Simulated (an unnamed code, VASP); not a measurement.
BaTiO3: VASP beside the unnamed code

INCAR

```
SYSTEM = BaTiO3
PREC = Accurate ; ENCUT = 600
EDIFF = 1E-7 ; ISMEAR = 0
SIGMA = 0.02 ; LREAL = .FALSE.
LASPH = .TRUE. ; NELM = 120
ALGO = Normal ; ISIF = 3
LWAVE = .FALSE. ; LCHARG = .FALSE.
GGA = PS ; IBRION = 2
NSW = 100 ; EDIFFG = -0.002
GGA_COMPAT = .FALSE. ; NELMIN = 4
```

Contents of KPOINTS:

```
Automatic mesh
0
G
  9 9 9
  0 0 0
```

Contents of POSCAR:

```
BaTiO3
1.0
    2.8273666084      1.6323808724      2.3183934932
   -2.8273666084      1.6323808724      2.3183934932
    0.0000000000     -3.2647617449      2.3183934932
Ba Ti O
1 1 3
Direct
    0.0000000000      0.0000000000      0.0000000000
    0.4845000000      0.4845000000      0.4845000000
    0.5086000000      0.5086000000      0.0175000000
    0.0175000000      0.5086000000      0.5086000000
    0.5086000000      0.0175000000      0.5086000000
```

Input for the unnamed code:

```yaml
crystal:
  lattice:
    - [2.8273666084, 1.6323808724, 2.3183934932]
    - [-2.8273666084, 1.6323808724, 2.3183934932]
    - [0.0, -3.2647617449, 2.3183934932]
  atoms:
    - { symbol: Ba, position: [0.0, 0.0, 0.0] }
    - { symbol: Ti, position: [0.4845, 0.4845, 0.4845] }
    - { symbol: O, position: [0.5086, 0.5086, 0.0175] }
    - { symbol: O, position: [0.0175, 0.5086, 0.5086] }
    - { symbol: O, position: [0.5086, 0.0175, 0.5086] }
basis:
  ecutwfc: 420
kpoints:
  mp_grid: { grid: [9, 9, 9] }
hamiltonian:
  xc: pbesol
scf:
  occupations: { method: gaussian, width: 0.02 }
output:
  forces: true
  stress: true
  eigenvalues: true
relax:
  adjacent_minimum: "off"
  f_tol: 0.002
  max_steps: 80
  cell: { stress_tol: 0.02 }
```

Alike in both runs: task relaxation of cell and atoms; functional PBEsol; k mesh 9 × 9 × 9; occupations gaussian, width 0.02 eV; no spin polarisation.

|  | VASP | unnamed code |
| --- | --- | --- |
| version | VASP 6.6.1 | unnamed code |
| potentials or method | VASP PAW PBE potentials, release 64 (Ba_sv, Ti_sv, O) | scalar-relativistic, plane waves, PAW |
| plane-wave cutoff (eV) | 600 | 420 |
| valence electrons in the cell | 40 | 40 |

```tsv
	VASP	unnamed code	unnamed code less VASP
gap on the k mesh at the Fermi level, each at its own relaxed structure (eV)	2.31	2.35	+0.042
relaxed volume (Å³/atom)	12.84	12.69	-0.149
relaxed length of the cell vector where the two differ most in proportion (Å)	4.004	3.989	-0.0155
```

VASP's potentials were made for PBE, not for PBEsol.

Spin-orbit coupling is off throughout.

Time and hardware:

|  | VASP | unnamed code |
| --- | --- | --- |
| wall time | not given | 236 s |
| run on | 1 core | 1 thread |
| processor | virtual AMD Turin | Intel Xeon Platinum 8259CL (Skylake/Cascade Lake) |
| launch command | `mpirun -np 1 vasp_std > vasp.out` | `dft run input.yaml --threads 1 --pin off --max-ram 3072MiB --backend cpu --events-out ev --progress --plain --runs-dir out` |

Each time is that of a single run on a shared host, so it is rough. The unnamed code's time covers its whole relaxation, of 11 steps. The unnamed code was a development build.
